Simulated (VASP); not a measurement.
The system is HgTe.

```
Hg Te
1.0
     0.00000    3.18000    3.18000
     3.18000    0.00000    3.18000
     3.18000    3.18000    0.00000
Hg Te
1 1
Cartesian
  0.0000 0.0000 0.0000
  3.1800 3.1800 3.1800
```

* Program: VASP 6.6.1
* Task: relaxation of cell and atoms
* Functional: LDA
* Potentials or basis: VASP PAW LDA potentials, release 64 (Hg, Te)
* Cutoff: 600 eV
* k mesh: 9 × 9 × 9
* Occupations: fermi-dirac, width 0.1 eV
* Spin: no spin polarisation

At the start: pressure -7.6 GPa; volume 32.16 Å³/atom.

How do energy, volume and symmetry change on relaxing?

Over 3 steps the energy falls by 166.8 meV/atom and the volume is 26.44 Å³/atom (-17.8 %); space group Fm-3m (No. 225, to 0.1 Å) before and after.

The path:
| step | energy change (eV) | largest force (eV/Å) | pressure (GPa) | volume (Å³) |
| --- | --- | --- | --- | --- |
| 1 | 0.0000 | 0.0000 | -7.58 | 64.31 |
| 2 | -0.3212 | 0.0000 | 2.38 | 51.17 |
| 3 | -0.3335 | 0.0000 | -0.01 | 52.89 |

Final structure:
```
Hg Te
1.0
     0.00000    2.97925    2.97925
     2.97925    0.00000    2.97925
     2.97925    2.97925    0.00000
Hg Te
1 1
Direct
  0.00000 0.00000 0.00000
  0.50000 0.50000 0.50000
```

Caveat: the volume moved by over 15 % at a fixed basis, so the end points are rough.

The LDA cell relaxation behind this (2 atoms in its input) needed 27 s (wall time) on one MPI rank of Intel Xeon 6975P-C (Granite Rapids). The command was `mpirun -np 1 vasp_std > vasp.out`. The host was shared with other jobs, which can slow a run.
